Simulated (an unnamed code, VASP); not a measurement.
## Ag4O: VASP beside the unnamed code

INCAR

```
SYSTEM = Ag4O
ALGO = Fast ; DIPOL = 0.5 0.5 0.500
EDIFF = 1E-7 ; ENCUT = 520
GGA = PS ; IDIPOL = 3
ISIF = 2 ; ISMEAR = 0
LASPH = .TRUE. ; LCHARG = .TRUE.
LDIPOL = .TRUE. ; LELF = .TRUE.
LREAL = .FALSE. ; LVACPOTAV = .TRUE.
LVHAR = .TRUE. ; LWAVE = .FALSE.
NBANDS = 33 ; NELM = 80
PREC = Accurate ; SIGMA = 0.1
```

File KPOINTS:

```
k-points
0
G
  10 10 1
  0 0 0
```

File POSCAR:

```
Ag4O
1.0
    2.8669036825      0.0000000000      0.0000000000
    0.0000000000      2.8669036825      0.0000000000
    0.0000000000      0.0000000000     25.0816211046
Ag O
4 1
Direct
    0.5000000000      0.5000000000      0.3388935654
    0.0000000000      0.0000000000      0.4197179677
    0.5000000000      0.5000000000      0.5008162760
    0.0000000000      0.0000000000      0.5799214924
    0.3333333333      0.3333333333      0.6605656834
```

Input for the unnamed code:

```yaml
crystal:
  lattice:
    - [2.8669036825, 0.0, 0.0]
    - [0.0, 2.8669036825, 0.0]
    - [0.0, 0.0, 25.0816211046]
  atoms:
    - { symbol: Ag, position: [0.5, 0.5, 0.3388935654] }
    - { symbol: Ag, position: [0.0, 0.0, 0.4197179677] }
    - { symbol: Ag, position: [0.5, 0.5, 0.500816276] }
    - { symbol: Ag, position: [0.0, 0.0, 0.5799214924] }
    - { symbol: O, position: [0.3333333333, 0.3333333333, 0.6605656834] }
basis:
  ecutwfc: 420
kpoints:
  mp_grid: { grid: [10, 10, 1] }
hamiltonian:
  xc: pbesol
scf:
  occupations: { method: gaussian, width: 0.1 }
output:
  forces: true
  stress: true
  eigenvalues: true
  write_density: true
  write_potential: true
  elf: true
  volumetric_format: npy
efield:
  axis: 3
  dipole_correction: true
  ramp_width: 0.04
```

Alike in both runs: task single point; functional PBEsol; k mesh 10 × 10 × 1; occupations gaussian, width 0.1 eV; no spin polarisation.

```csv
,VASP,unnamed code
version,VASP 6.6.1,unnamed code
potentials or method,"VASP PAW PBE potentials, release 64 (Ag, O)","scalar-relativistic, plane waves, PAW"
plane-wave cutoff (eV),520,420
valence electrons in the cell,50,82
```

```csv
,VASP,unnamed code,unnamed code less VASP
gap on the k mesh at the Fermi level (eV),none,none,-
rms of the force components (eV/Å),0.650,0.656,+0.0068
"work function, face that differs most (eV)",9.28,9.27,-0.006
```

VASP's potentials were made for PBE, not for PBEsol. Atom by atom the forces differ by 0.007 eV/Å (rms over components). A gap of «none» marks a metal or a gap that the smearing closes. VASP's potentials hold 50 valence electrons a cell and the unnamed code's 82, so a difference there can come from the potentials and not from the codes. The unnamed code's warnings: xc potential rough in thin density.

Cost of the runs:

|  | VASP | unnamed code |
| --- | --- | --- |
| wall time | not given | 8.2 s |
| run on | 1 core | 2 threads |
| processor | virtual AMD Turin | Intel Xeon 6975P-C (Granite Rapids) |
| launch command | `mpirun -np 1 vasp_std > vasp.out` | `dft run input.yaml --threads 2 --pin off --max-ram 5120MiB --backend cpu --events-out ev --progress --plain --runs-dir out` |

Each time is that of a single run on a shared host, so it is rough. A run may also have computed things that aren't shown. The unnamed code was a development build.
